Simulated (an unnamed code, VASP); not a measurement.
## Two plane-wave programs on Au3C

File INCAR:

```
  PREC = Accurate
  ENCUT = 520
  EDIFF = 1E-6
  ISMEAR = 0
  SIGMA = 0.1
  LREAL = F
  LASPH = T
  NELM = 80
  ALGO = Normal
  ISIF = 2
  LWAVE = F
  LCHARG = F
  LDIPOL = T
  IDIPOL = 3
  DIPOL = 0.5 0.5 0.353
  GGA = PE
  NBANDS = 26
```

KPOINTS

```
Automatic mesh
0
Gamma
  9 9 1
```

File POSCAR:

```
Au3C
1.0
    2.9402049748      0.0000000000      0.0000000000
   -1.4701024874      2.5462922005      0.0000000000
    0.0000000000      0.0000000000     21.8974947720
Au C
3 1
Direct
    0.6666666667      0.3333333333      0.1826692981
    0.3333333333      0.6666666667      0.2945190844
    0.0000000000      0.0000000000      0.4063247812
    0.0000000000      0.0000000000      0.5282565377
```

Input for the unnamed code:

```yaml
crystal:
  lattice:
    - [2.9402049748, 0.0, 0.0]
    - [-1.4701024874, 2.5462922005, 0.0]
    - [0.0, 0.0, 21.897494772]
  atoms:
    - { symbol: Au, position: [0.6666666667, 0.3333333333, 0.1826692981] }
    - { symbol: Au, position: [0.3333333333, 0.6666666667, 0.2945190844] }
    - { symbol: Au, position: [0.0, 0.0, 0.4063247812] }
    - { symbol: C, position: [0.0, 0.0, 0.5282565377] }
basis:
  ecutwfc: 420
kpoints:
  mp_grid: { grid: [9, 9, 1] }
hamiltonian:
  xc: pbe
scf:
  occupations: { method: gaussian, width: 0.1 }
output:
  forces: true
  eigenvalues: true
efield:
  axis: 3
  dipole_correction: true
  ramp_width: 0.04
```

Alike in both runs: task single point; functional PBE; k mesh 9 × 9 × 1; occupations gaussian, width 0.1 eV; no spin polarisation.

|  | VASP | unnamed code |
| --- | --- | --- |
| version | VASP 6.6.1 | unnamed code |
| potentials or method | VASP PAW PBE potentials, release 64 (Au, C) | scalar-relativistic, plane waves, PAW |
| plane-wave cutoff (eV) | 520 | 420 |
| valence electrons in the cell | 37 | 61 |

VASP gave:

| Property | Result |
| --- | --- |
| gap on the k mesh at the Fermi level (eV) | none |
| rms of the force components (eV/Å) | 0.590 |

Task: What did the unnamed code give for the same quantities?

Result: gap on the k mesh at the Fermi level (eV): none; rms of the force components (eV/Å): 0.593.

Atom by atom the forces differ by 0.004 eV/Å (rms over components). A gap of «none» marks a metal or a gap that the smearing closes. VASP's potentials hold 37 valence electrons a cell and the unnamed code's 61, so a difference there can come from the potentials and not from the codes.

Neither program's run includes spin-orbit coupling.

Run times:

- unnamed code: 4.4 s of wall time on 1 thread of an Intel Xeon Platinum 8488C (Sapphire Rapids), started by `dft run input.yaml --threads 1 --pin off --max-ram 3072MiB --backend cpu --events-out ev --progress --plain --runs-dir out`.

Each time is that of a single run on a host shared with other jobs, which can slow it. A run may also have computed things that aren't shown. The unnamed code was a development build. These times show the scale of the cost.
